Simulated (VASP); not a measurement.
# Si4Ni (an interface model) in VASP: single point with PBE

Aim: the single point of Si4Ni (an interface model) with PBE.

Everything below comes from runs of VASP 6.6.1. Logs are shortened: lines on timing, memory, paths and dates and some standing lists are left out, and cuts for length are marked.

## 1. The cell of the first run

The cell holds layers of an interface, 15 atoms: a = 3.868 Å, b = 3.868 Å, c = 16.251 Å, α = 90.00°, β = 90.00°, γ = 90.00°.

## 2. Single point, PBE

The input, INCAR:

```
SYSTEM = Si4Ni
PREC = Accurate
ENCUT = 520
EDIFF = 1E-6
ISMEAR = 0
SIGMA = 0.1
LREAL = .FALSE.
LASPH = .TRUE.
NELM = 120
ALGO = Normal
ISIF = 2
LWAVE = .FALSE.
LCHARG = .FALSE.
GGA = PE
NBANDS = 52
GGA_COMPAT = .FALSE.
```

The input, KPOINTS:

```
Automatic mesh
0
G
  9 9 2
  0 0 0
```

The input, POSCAR:

```
Si4Ni
1.0
    3.8679403904      0.0000000000      0.0000000000
    0.0000000000      3.8679403904      0.0000000000
    0.0000000000      0.0000000000     16.2513093579
Si Ni
12 3
Direct
    0.0000000000      0.5000000000      0.0307667517
    0.0000000000      0.0000000000      0.1149152600
   -0.5000000000      0.0000000000      0.1990637682
   -0.5000000000     -0.5000000000      0.2832122765
   -1.0000000000     -0.5000000000      0.3673607847
   -1.0000000000     -1.0000000000      0.4515092930
   -0.5000000000     -0.5000000000      0.5918056808
   -1.0000000000      0.0000000000      0.5918056808
   -1.0000000000     -1.0000000000      0.7585292847
   -1.5000000000     -0.5000000000      0.7585292847
   -1.5000000000     -1.5000000000      0.9252528885
   -2.0000000000     -1.0000000000      0.9252528885
   -1.5000000000     -1.0000000000      0.6751674827
   -2.0000000000     -1.5000000000      0.8418910866
   -2.5000000000     -2.0000000000      1.0086146905
```

Potentials or basis: VASP PAW PBE potentials, release 64 (Si, Ni).

Run with:

```bash
$ cat potpaw_PBE.64/Si/POTCAR potpaw_PBE.64/Ni/POTCAR > POTCAR
$ mpirun -np 1 vasp_std > vasp.out
```

OUTCAR:

```text
SYSTEM = Si4Ni
   PREC = Accurate
   ENCUT = 520
   EDIFF = 1E-6
   ISMEAR = 0
   LREAL = .FALSE.
   LASPH = .TRUE.
   NELM = 120
   ISIF = 2
   GGA = PE

 ion  position               nearest neighbor table
   1  0.000  0.500  0.031-   2 2.37   2 2.37  12 2.58  11 2.58  12 2.58  11 2.58  15 2.76  15 2.76
                            15 2.76  15 2.76  14 3.07
   2  0.000  0.000  0.115-   3 2.37   3 2.37   1 2.37   1 2.37  15 2.59  15 2.59  12 3.08
   3  0.500  0.000  0.199-   2 2.37   2 2.37   4 2.37   4 2.37  15 3.10
   4  0.500  0.500  0.283-   5 2.37   5 2.37   3 2.37   3 2.37
   5  0.000  0.500  0.367-   4 2.37   4 2.37   6 2.37   6 2.37
   6  0.000  0.000  0.452-   8 2.28   5 2.37   5 2.37
   7  0.500  0.500  0.592-  13 2.36  13 2.36  10 2.71   8 2.74   8 2.74   8 2.74   8 2.74
   8  0.000  0.000  0.592-   6 2.28  13 2.36  13 2.36   9 2.71   7 2.74   7 2.74   7 2.74   7 2.74

   9  0.000  0.000  0.759-  14 2.36  14 2.36  13 2.36  13 2.36  12 2.71   8 2.71  10 2.74  10 2.74
                            10 2.74  10 2.74
  10  0.500  0.500  0.759-  14 2.36  14 2.36  13 2.36  13 2.36  11 2.71   7 2.71   9 2.74   9 2.74
                             9 2.74   9 2.74
  11  0.500  0.500  0.925-  14 2.36  14 2.36  15 2.36  15 2.36   1 2.58   1 2.58  10 2.71  12 2.74
                            12 2.74  12 2.74  12 2.74
  12  0.000  0.000  0.925-  14 2.36  14 2.36  15 2.36  15 2.36   1 2.58   1 2.58   9 2.71  11 2.74
                            11 2.74  11 2.74  11 2.74   2 3.08
  13  0.500  0.000  0.675-   7 2.36   8 2.36   7 2.36   8 2.36   9 2.36  10 2.36  10 2.36   9 2.36

  14  0.000  0.500  0.842-   9 2.36  10 2.36  11 2.36  12 2.36   9 2.36  12 2.36  10 2.36  11 2.36
                             1 3.07
  15  0.500  0.000  0.009-  11 2.36  12 2.36  11 2.36  12 2.36   2 2.59   2 2.59   1 2.76   1 2.76
                             1 2.76   1 2.76   3 3.10

  LATTYP: Found a simple tetragonal cell.
 ALAT       =     3.8679403904
 C/A-ratio  =     4.2015407989

  Lattice vectors:

 A1 = (   3.8679403904,   0.0000000000,   0.0000000000)
 A2 = (   0.0000000000,   3.8679403904,   0.0000000000)
 A3 = (   0.0000000000,   0.0000000000,  16.2513093579)

Analysis of symmetry for initial positions (statically):
=====================================================================
 Subroutine PRICEL returns:
 Original cell was already a primitive cell.

 Routine SETGRP: Setting up the symmetry group for a
 simple tetragonal supercell.

 Subroutine GETGRP returns: Found  4 space group operations
 (whereof  4 operations were pure point group operations)
 out of a pool of 16 trial point group operations.

The static configuration has the point symmetry C_2v.

Analysis of symmetry for dynamics (positions and initial velocities):
=====================================================================
 Subroutine PRICEL returns:
 Original cell was already a primitive cell.

 Routine SETGRP: Setting up the symmetry group for a
 simple tetragonal supercell.

 Subroutine GETGRP returns: Found  4 space group operations
 (whereof  4 operations were pure point group operations)
 out of a pool of 16 trial point group operations.

The dynamic configuration has the point symmetry C_2v.

 Subroutine INISYM returns: Found  4 space group operations
 (whereof  4 operations are pure point group operations),
 and found     1 'primitive' translations

----------------------------------------------------------------------------------------

                                     Primitive cell

  volume of cell :     243.1352

  direct lattice vectors                    reciprocal lattice vectors
     3.867940390  0.000000000  0.000000000     0.258535525  0.000000000  0.000000000
     0.000000000  3.867940390  0.000000000     0.000000000  0.258535525  0.000000000
     0.000000000  0.000000000 16.251309358     0.000000000  0.000000000  0.061533503

  length of vectors
     3.867940390  3.867940390 16.251309358     0.258535525  0.258535525  0.061533503

  position of ions in fractional coordinates (direct lattice)
     0.000000000  0.500000000  0.030766752
     0.000000000  0.000000000  0.114915260
     0.500000000  0.000000000  0.199063768
     0.500000000  0.500000000  0.283212277
     0.000000000  0.500000000  0.367360785
     0.000000000  0.000000000  0.451509293
     0.500000000  0.500000000  0.591805681
[... 42 lines left out ...]
  Length of vectors
     0.028726169  0.028726169  0.030766752

  Shift w.r.t. Gamma in fractional coordinates (k-lattice)
     0.000000000  0.000000000  0.000000000

 Subroutine IBZKPT returns following result:
 ===========================================

 Found     50 irreducible k-points:

 Following reciprocal coordinates:
            Coordinates               Weight
  0.000000  0.000000  0.000000      1.000000
  0.111111  0.000000  0.000000      2.000000
  0.000000  0.111111  0.000000      2.000000
  0.222222  0.000000  0.000000      2.000000
  0.000000  0.222222  0.000000      2.000000
  0.333333  0.000000  0.000000      2.000000
[... 16 lines left out ...]
  0.444444  0.333333  0.000000      4.000000
 -0.333333  0.444444  0.000000      4.000000
 [... further k-points ...]
   k-points           NKPTS =     50   k-points in BZ     NKDIM =     50   number of bands    NBANDS=     52
   number of dos      NEDOS =    301   number of ions     NIONS =     15
   total plane-waves  NPLWV = 113400
   dimension x,y,z NGX =    30 NGY =   30 NGZ =  126
   dimension x,y,z NGXF=    60 NGYF=   60 NGZF=  252
   ions per type =              12   3
   NGX,Y,Z   is equivalent  to a cutoff of  12.89, 12.89, 12.89 a.u.
   NGXF,Y,Z  is equivalent  to a cutoff of  25.79, 25.79, 25.78 a.u.
 SYSTEM =  Si4Ni
   PREC   = accura    normal or accurate (medium, high low for compatibility)
   ISTART =      0    job   : 0-new  1-cont  2-samecut
   ICHARG =      2    charge: 1-file 2-atom 10-const
   ISPIN  =      1    spin polarized calculation?
   LNONCOLLINEAR =      F non collinear calculations
   LSORBIT =      F    spin-orbit coupling
   LASPH  =      T    aspherical Exc in radial PAW
   ENCUT  =  520.0 eV  38.22 Ry    6.18 a.u.   7.19  7.19 30.22*2*pi/ulx,y,z
   NELM   =    120;   NELMIN=  2; NELMDL= -5     # of ELM steps
   EDIFF  = 0.1E-05   stopping-criterion for ELM
   LREAL  =      F    real-space projection
   EDIFFG = 0.1E-04   stopping-criterion for IOM
   NSW    =      0    number of steps for IOM
   IBRION =     -1    ionic relax: 0-MD 1-quasi-New 2-CG
   NFREE  =      0    steps in history (QN), initial steepest desc. (CG)
   ISIF   =      2    stress and relaxation
   ISYM   =      2    0-nonsym 1-usesym 2-fastsym
   POTIM  = 0.5000    time-step for ionic-motion
   TEBEG  =    0.0;   TEEND  =   0.0 temperature during run
   PSTRESS=    0.0 pullay stress
   NELECT =      78.0000    total number of electrons
   NUPDOWN=      -1.0000    fix difference up-down
   EMIN   =  10.00;   EMAX   =-10.00  energy-range for DOS
   EFERMI =   0.00;   METHOD = LEGACY
   ISMEAR =     0;   SIGMA  =   0.10  broadening in eV -4-tet -1-fermi 0-gaus
   EFERMI_NEDOS =   21; number of points for ismear=-14 and -15
   IALGO  =     38    algorithm
   IMIX   =      4    mixing-type and parameters
     AMIX     =   0.40;   BMIX     =  1.00
     AMIX_MAG =   1.60;   BMIX_MAG =  1.00
  volume/ion in A,a.u.               =      16.21       109.38
  Fermi-wavevector in a.u.,A,eV,Ry     =   1.120703  2.117821 17.088569  1.255974
  Thomas-Fermi vector in A             =   2.257351
   LORBIT       =      0    0 simple, 1 ext, 2 COOP (PROOUT), +10 PAW based schemes
   GGA     = PE    functional components
   LHFCALC =     F    Hartree Fock is set to
   AEXX    =    0.0000 exact exchange contribution
   IVDW    =     0    specifies the selected vdW correction
   LEPSILON=     F    determine dielectric tensor
   LRPA    =     F    only Hartree local field effects (RPA)
 non-spin polarized calculation
 Gauss-broadening in eV      SIGMA  =   0.10
  energy-cutoff  :      520.00
  volume of cell :      243.14
 maximum number of plane-waves:      6574
 NGX is ok and might be reduce to    30

 number of electron      78.0000045 magnetization

 Free energy of the ion-electron system (eV)
  ---------------------------------------------------
  ext. energy  EPLUGINS =         0.00000000
  ---------------------------------------------------
  free energy    TOTEN  =       -80.42102489 eV

  energy without entropy =      -80.39132015  energy(sigma->0) =      -80.40617252

 E-fermi :   7.8513     XC(G=0): -10.4675

 val. band max:        7.8385703219   @ k =   0.0000   0.3333   0.5000
 cond. band min:       7.8521318827   @ k =  -0.1111   0.2222   0.0000
 fundamental gap:      0.0135615607
 Fermi energy:         7.8512660110

 k-point     1 :       0.0000    0.0000    0.0000
  band No.  band energies     occupation
      1      -5.7901      2.00000
      2      -4.7083      2.00000
      3      -3.9315      2.00000
      4      -2.8928      2.00000
      5      -2.6884      2.00000
      6      -0.6678      2.00000
[... 1285 lines left out ...]
     50      11.8028      0.00000
     51      11.9013      0.00000

 [... further k-points ...]

 [bands above 51 left out]

------------------------ aborting loop because EDIFF is reached ----------------------------------------

  FORCE on cell =-STRESS in cart. coord.  units (eV):
  Direction    XX          YY          ZZ          XY          YZ          ZX
  --------------------------------------------------------------------------------------
  -------------------------------------------------------------------------------------
  Total       -3.9963345      0.0083694      7.6257391      0.0000000      0.0000000      0.0000000
  in kB      -26.3344655      0.0551511     50.2509898      0.0000000      0.0000000      0.0000000
  external PRESSURE =       7.9905585 kB  Pullay stress =       0.0000000 kB

 VOLUME and BASIS-vectors are now :
 -----------------------------------------------------------------------------
  energy-cutoff  :      520.00
  volume of cell :      243.14
      direct lattice vectors                 reciprocal lattice vectors
     3.867940390  0.000000000  0.000000000     0.258535525  0.000000000  0.000000000
     0.000000000  3.867940390  0.000000000     0.000000000  0.258535525  0.000000000
     0.000000000  0.000000000 16.251309358     0.000000000  0.000000000  0.061533503

 POSITION                                       TOTAL-FORCE (eV/Angst)
 -----------------------------------------------------------------------------------
      0.00000      1.93397      0.50000         0.000000      0.000000      1.017525
      0.00000      0.00000      1.86752         0.000000      0.000000      0.608381
      1.93397      0.00000      3.23505         0.000000      0.000000      0.449079
      1.93397      1.93397      4.60257         0.000000      0.000000     -0.039940
      0.00000      1.93397      5.97009         0.000000      0.000000      0.567442
      0.00000      0.00000      7.33762         0.000000      0.000000     -0.885440
      1.93397      1.93397      9.61762         0.000000      0.000000     -0.222275
      0.00000      0.00000      9.61762         0.000000      0.000000      0.280346
      0.00000      0.00000     12.32709         0.000000      0.000000      0.386008
      1.93397      1.93397     12.32709         0.000000      0.000000     -0.281787
      1.93397      1.93397     15.03657         0.000000      0.000000      0.212261
      0.00000      0.00000     15.03657         0.000000      0.000000     -0.873377
      1.93397      0.00000     10.97236         0.000000      0.000000      0.154072
      0.00000      1.93397     13.68183         0.000000      0.000000     -1.152233
      1.93397      0.00000      0.14000         0.000000      0.000000     -0.220062
 -----------------------------------------------------------------------------------
    total drift:                                0.000000      0.000000     -0.001606

  FREE ENERGIE OF THE ION-ELECTRON SYSTEM (eV)
  ---------------------------------------------------
  free  energy   TOTEN  =       -80.4210248883 eV

  energy  without entropy=      -80.3913201536  energy(sigma->0) =      -80.40617252
```

It took 21 min on 1 thread of Oxide Virtual Turin-like, shared host; peak memory 0.6 GiB.

What came out:

| Item | Value |
| --- | --- |
| Free energy | -80.4210 eV |
| Pressure | 0.8 GPa |
| Largest force | 1.152 eV/Å |
| Band gap on the k mesh | zero (bands 39 and 40 overlap by 1.08 eV) |

Forces in eV/Å, atoms in the order of the input:
```
Si   0.000  0.000  1.018
Si   0.000  0.000  0.608
Si   0.000  0.000  0.449
Si   0.000  0.000 -0.040
Si   0.000  0.000  0.567
Si   0.000  0.000 -0.885
Si   0.000  0.000 -0.222
Si   0.000  0.000  0.280
Si   0.000  0.000  0.386
Si   0.000  0.000 -0.282
Si   0.000  0.000  0.212
Si   0.000  0.000 -0.873
Ni   0.000  0.000  0.154
Ni   0.000  0.000 -1.152
Ni   0.000  0.000 -0.220
```

Levels at points of the mesh, in eV from the Fermi level:
| k point | band 36 | band 37 | band 38 | band 39 | band 40 | band 41 | band 42 | band 43 |
| --- | --- | --- | --- | --- | --- | --- | --- | --- |
| (0.00, 0.00, 0.00) | -0.44 | -0.35 | -0.29 | -0.22 | -0.19 | 0.69 | 0.89 | 1.05 |
| (0.00, 0.00, 0.50) | -0.50 | -0.29 | -0.20 | -0.13 | 0.08 | 0.76 | 0.79 | 0.97 |
